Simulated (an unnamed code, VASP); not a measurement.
# One calculation of Ge, two programs

```
Ge
1.0
    -2.57449    2.57449    1.39741
     2.57449   -2.57449    1.39741
     2.57449    2.57449   -1.39741
Ge
2
Direct
  0.50000 0.50000 0.00000
  0.25000 0.75000 0.50000
```

Alike in both runs: task relaxation of cell and atoms; functional BLYP; k mesh 11 × 11 × 11; occupations fermi-dirac, width 0.05 eV; no spin polarisation.

|  | VASP | unnamed code |
| --- | --- | --- |
| version | VASP 6.6.1 | unnamed code |
| potentials or method | VASP PAW PBE potentials, release 64 (Ge_d), cutoff 600 eV | all-electron LAPW, scalar-relativistic |

The unnamed code gave:

| Property | Result |
| --- | --- |
| relaxed volume (Å³/atom) | 21.30 |
| relaxed cell length with the largest relative difference (Å) | 4.083 |

Task: Which values does VASP return?

Result: Relaxed volume (Å³/atom): 21.33; relaxed cell length with the largest relative difference (Å): 4.085.

VASP's potentials were made for PBE, not for BLYP. The unnamed code ran all-electron here, and VASP with PAW potentials.

Noted on VASP's run: the volume moved by over 15 %.

How long it took:

|  | VASP | unnamed code |
| --- | --- | --- |
| wall time | not given | 65 s |
| run on | 1 core | 1 thread |
| processor | Intel Xeon 6975P-C (Granite Rapids) | Arm Neoverse V2 |
| launch command | `mpirun -np 1 vasp_std > vasp.out` | `dft run input.yaml --threads 1 --pin off --max-ram 3072MiB --backend cpu --events-out ev --progress --plain --runs-dir out` |

Each run was timed once on a shared host, so it is rough. The unnamed code's time covers its whole relaxation, of 5 steps. The unnamed code was a development build. These times show the scale of the cost.
